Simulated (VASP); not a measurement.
# BN (P6_3mc) in VASP: a series of runs

Runs on BN. Level: PBE+D3(BJ). Tasks: single point.

All numbers are computed with VASP 6.6.1; they aren't measurements. Logs are shortened: lines on timing, memory, paths and dates and some standing lists are left out, and cuts for length are marked.

## 1. The cell of the first run

Symmetry: P6_3mc, No. 186, hexagonal system. The conventional cell has a = 2.536 Å, b = 2.536 Å, c = 4.262 Å, α = 90.00°, β = 90.00°, γ = 120.00°. Within 2.1 Å of B (site symmetry 3m) lie 4 N at 1.56 to 1.60 Å. N (site symmetry 3m) has 4 B at 1.56 to 1.60 Å within 2.1 Å.

## 2. Single point, PBE+D3(BJ)

INCAR

```
SYSTEM = BN
ALGO = Normal ; EDIFF = 1E-6
ENCUT = 600 ; GGA = PE
GGA_COMPAT = .FALSE. ; ISIF = 2
ISMEAR = 0 ; IVDW = 12
LASPH = .TRUE. ; LCHARG = .TRUE.
LELF = .TRUE. ; LREAL = .FALSE.
LVHAR = .TRUE. ; LWAVE = .FALSE.
NBANDS = 16 ; NELM = 120
PREC = Accurate ; SIGMA = 0.02
```

KPOINTS

```
k-points
0
G
  12 12 6
  0 0 0
```

POSCAR

```
BN
1.0
    2.5360000000      0.0000000000      0.0000000000
   -1.2680000000      2.1962404200      0.0000000000
    0.0000000000      0.0000000000      4.2619850000
B N
2 2
Direct
    0.6666666667      0.3333333333      0.0000000000
    0.3333333333      0.6666666667      0.5000000000
    0.6666666667      0.3333333333      0.3750000000
    0.3333333333      0.6666666667      0.8750000000
```

Potentials or basis: VASP PAW PBE potentials, release 64 (B, N).

On the command line:

```bash
> cat potpaw_PBE.64/B/POTCAR potpaw_PBE.64/N/POTCAR > POTCAR
> mpirun -np 1 vasp_std > vasp.out
```

OUTCAR:

```text
SYSTEM = BN
   EDIFF = 1E-6
   ENCUT = 600
   GGA = PE
   ISIF = 2
   ISMEAR = 0
   IVDW = 12
   LASPH = .TRUE.
   LREAL = .FALSE.
   NELM = 120
   PREC = Accurate
 IVDW          = 12

 ion  position               nearest neighbor table
   1  0.667  0.333  0.000-   4 1.56   4 1.56   4 1.56   3 1.60
   2  0.333  0.667  0.500-   3 1.56   3 1.56   3 1.56   4 1.60
   3  0.667  0.333  0.375-   2 1.56   2 1.56   2 1.56   1 1.60
   4  0.333  0.667  0.875-   1 1.56   1 1.56   1 1.56   2 1.60

  LATTYP: Found a hexagonal cell.
 ALAT       =     2.5360000000
 C/A-ratio  =     1.6805934543

  Lattice vectors:

 A1 = (   2.5360000000,   0.0000000000,   0.0000000000)
 A2 = (  -1.2680000000,   2.1962404200,   0.0000000000)
 A3 = (   0.0000000000,   0.0000000000,   4.2619850000)

Analysis of symmetry for initial positions (statically):
=====================================================================
 Subroutine PRICEL returns:
 Original cell was already a primitive cell.

 Routine SETGRP: Setting up the symmetry group for a
 hexagonal supercell.

 Subroutine GETGRP returns: Found 12 space group operations
 (whereof  6 operations were pure point group operations)
 out of a pool of 24 trial point group operations.

The static configuration has the point symmetry C_3v.
 The point group associated with its full space group is C_6v.

Analysis of symmetry for dynamics (positions and initial velocities):
=====================================================================
 Subroutine PRICEL returns:
 Original cell was already a primitive cell.

 Routine SETGRP: Setting up the symmetry group for a
 hexagonal supercell.

 Subroutine GETGRP returns: Found 12 space group operations
 (whereof  6 operations were pure point group operations)
 out of a pool of 24 trial point group operations.

The dynamic configuration has the point symmetry C_3v.
 The point group associated with its full space group is C_6v.

 Subroutine INISYM returns: Found 12 space group operations
 (whereof  6 operations are pure point group operations),
 and found     1 'primitive' translations

----------------------------------------------------------------------------------------

                                     Primitive cell

  volume of cell :      23.7378

  direct lattice vectors                    reciprocal lattice vectors
     2.536000000  0.000000000  0.000000000     0.394321767  0.227661778  0.000000000
    -1.268000000  2.196240420  0.000000000     0.000000000  0.455323557  0.000000000
[... 92 lines left out ...]
   NSW    =      0    number of steps for IOM
   IBRION =     -1    ionic relax: 0-MD 1-quasi-New 2-CG
   NFREE  =      0    steps in history (QN), initial steepest desc. (CG)
   ISIF   =      2    stress and relaxation
   ISYM   =      2    0-nonsym 1-usesym 2-fastsym
   POTIM  = 0.5000    time-step for ionic-motion
   TEBEG  =    0.0;   TEEND  =   0.0 temperature during run
   PSTRESS=    0.0 pullay stress
   NELECT =      16.0000    total number of electrons
   NUPDOWN=      -1.0000    fix difference up-down
   EMIN   =  10.00;   EMAX   =-10.00  energy-range for DOS
   EFERMI =   0.00;   METHOD = LEGACY
   ISMEAR =     0;   SIGMA  =   0.02  broadening in eV -4-tet -1-fermi 0-gaus
   EFERMI_NEDOS =   21; number of points for ismear=-14 and -15
   IALGO  =     38    algorithm
   IMIX   =      4    mixing-type and parameters
     AMIX     =   0.40;   BMIX     =  1.00
     AMIX_MAG =   1.60;   BMIX_MAG =  1.00
  volume/ion in A,a.u.               =       5.93        40.05
  Fermi-wavevector in a.u.,A,eV,Ry     =   1.435383  2.712481 28.032416  2.060324
  Thomas-Fermi vector in A             =   2.554688
   LORBIT       =      0    0 simple, 1 ext, 2 COOP (PROOUT), +10 PAW based schemes
   GGA     = PE    functional components
   LHFCALC =     F    Hartree Fock is set to
   AEXX    =    0.0000 exact exchange contribution
   IVDW    =    12    specifies the selected vdW correction
   LEPSILON=     F    determine dielectric tensor
   LRPA    =     F    only Hartree local field effects (RPA)
 non-spin polarized calculation
 Gauss-broadening in eV      SIGMA  =   0.02
  energy-cutoff  :      600.00
  volume of cell :       23.74
 maximum number of plane-waves:       805
   NGX = 11   NGY = 11   NGZ = 17

 number of electron      16.0000001 magnetization

 Free energy of the ion-electron system (eV)
  ---------------------------------------------------
  ext. energy  EPLUGINS =         0.00000000
  ---------------------------------------------------
  free energy    TOTEN  =       -34.82618182 eV

  energy without entropy =      -34.82618182  energy(sigma->0) =      -34.82618182

 E-fermi :   7.6150     XC(G=0): -12.7910

 val. band max:        7.5061542773   @ k =   0.0000   0.0000   0.0000
 cond. band min:      12.6767489157   @ k =   0.3333   0.3333   0.0000
 fundamental gap:      5.1705946384
 Fermi energy:         7.6150429417

 k-point     1 :       0.0000    0.0000    0.0000
  band No.  band energies     occupation
      1     -12.8538      2.00000
      2      -8.8617      2.00000
      3      -3.4015      2.00000
      4       5.5115      2.00000
      5       5.5115      2.00000
      6       7.2062      2.00000
[... 433 lines left out ...]
      3      -1.2365      2.00000
      4       0.1310      2.00000
      5       1.4974      2.00000
      6       3.3174      2.00000
[... 8 lines left out ...]
     15      23.5029      0.00000
     16      23.6967      0.00000

 [... further k-points ...]

------------------------ aborting loop because EDIFF is reached ----------------------------------------

 Edisp (eV)   -0.83276

 E8    (eV) :    -0.2462

  FORCE on cell =-STRESS in cart. coord.  units (eV):
  Direction    XX          YY          ZZ          XY          YZ          ZX
  --------------------------------------------------------------------------------------
  -------------------------------------------------------------------------------------
  Total       0.25639     0.25639    -2.02359     0.00000    -0.00000     0.00000
  in kB      17.30505    17.30505  -136.58171     0.00000    -0.00000     0.00000
  external pressure =      -33.99 kB  Pullay stress =        0.00 kB

 VOLUME and BASIS-vectors are now :
 -----------------------------------------------------------------------------
  energy-cutoff  :      600.00
  volume of cell :       23.74
      direct lattice vectors                 reciprocal lattice vectors
     2.536000000  0.000000000  0.000000000     0.394321767  0.227661778  0.000000000
    -1.268000000  2.196240420  0.000000000     0.000000000  0.455323557  0.000000000
     0.000000000  0.000000000  4.261985000     0.000000000  0.000000000  0.234632454

 POSITION                                       TOTAL-FORCE (eV/Angst)
 -----------------------------------------------------------------------------------
      1.26800      0.73208      0.00000         0.000000      0.000000      0.043609
     -0.00000      1.46416      2.13099        -0.000000      0.000000      0.043609
      1.26800      0.73208      1.59824        -0.000000      0.000000     -0.043609
     -0.00000      1.46416      3.72924         0.000000     -0.000000     -0.043609
 -----------------------------------------------------------------------------------
    total drift:                               -0.000000     -0.000000     -0.000433

  FREE ENERGIE OF THE ION-ELECTRON SYSTEM (eV)
  ---------------------------------------------------
  free  energy   TOTEN  =       -35.6589418688 eV

  energy  without entropy=      -35.6589418688  energy(sigma->0) =      -35.65894187
```

Run time: 25 s. Hardware: 1 thread of Intel Xeon 8481C, shared host; peak memory 0.17 GiB.

Results:

```yaml
Free_energy: -35.6589 eV
Pressure: -3.4 GPa
Largest_force: 0.044 eV/Å
Band_gap_on_the_k_mesh: 5.17 eV (least direct gap 8.05 eV)
Dispersion_energy_per_atom: -0.208 eV
```

Forces in eV/Å, atoms in the order of the input:
```
B    0.000  0.000  0.044
B    0.000  0.000  0.044
N    0.000  0.000 -0.044
N    0.000  0.000 -0.044
```

Caveat: three body term missing; the stress differs along the axes, from -14 to 2 GPa.

## 3. Single point, PBE+D3(BJ)

This run uses another cell than the first one, of 5.85 Å³/atom.

INCAR

```
SYSTEM = BN
PREC     = Accurate       ! precision mode
ENCUT    = 600            ! plane-wave cutoff, eV
EDIFF    = 1E-6           ! SCF threshold, eV
ISMEAR   = 0              ! smearing method
SIGMA    = 0.02           ! smearing width, eV
LREAL    = .False.        ! projectors in reciprocal space
LASPH    = .True.         ! aspherical terms in the spheres
NELM     = 120            ! most SCF steps
ALGO     = Normal         ! electronic algorithm
ISIF     = 2              ! what is computed and relaxed
LWAVE    = .False.        ! write WAVECAR
LCHARG   = .False.        ! write CHGCAR
GGA      = PE             ! functional
IVDW     = 12             ! dispersion correction
NBANDS   = 16             ! bands
GGA_COMPAT= .False.
```

KPOINTS

```
regular mesh
0
Gamma
  12 12 6
  0 0 0
```

Edit POSCAR of step 2 so:

```diff
@@ -4,3 +4,3 @@
    -1.2680000000      2.1962404200      0.0000000000
-    0.0000000000      0.0000000000      4.2619850000
+    0.0000000000      0.0000000000      4.1990000000
 B N
```

Potentials or basis: VASP PAW PBE potentials, release 64 (B, N).

On the command line:

```bash
> cat potpaw_PBE.64/B/POTCAR potpaw_PBE.64/N/POTCAR > POTCAR
> mpirun -np 1 vasp_std > vasp.out
```

Wall time 57 s (1 thread of Intel Xeon 8481C, shared host); peak memory 0.17 GiB.

Results (log left out):

| Item | Value |
| --- | --- |
| Free energy | -35.6717 eV |
| Pressure | 2.2 GPa |
| Largest force | 0.056 eV/Å |
| Band gap on the k mesh | 5.20 eV (least direct gap 8.35 eV) |
| Dispersion energy per atom | -0.211 eV |

Forces in eV/Å, atoms in the order of the input:
```
B    0.000  0.000  0.056
B    0.000  0.000  0.056
N    0.000  0.000 -0.056
N    0.000  0.000 -0.056
```

Stress tensor (GPa, compression positive):
```
2.58 0.00 0.00
0.00 2.58 0.00
0.00 0.00 1.36
```

Levels at points of the mesh, in eV from the valence-band top:
```tsv
k point	band 5	band 6	band 7	band 8	band 9	band 10	band 11	band 12
(0.00, 0.00, 0.00)	-2.13	-0.25	0.00	0.00	8.44	8.44	8.62	9.69
(0.50, 0.00, 0.00)	-6.95	-5.03	-4.44	-2.14	6.77	8.01	10.71	11.61
(0.00, 0.00, 0.50)	-1.18	-1.18	-1.18	-1.18	9.61	9.61	10.00	10.00
(0.50, 0.00, 0.50)	-3.81	-3.81	-3.59	-3.59	6.64	6.64	10.11	10.11
```

Caveat: three body term missing.
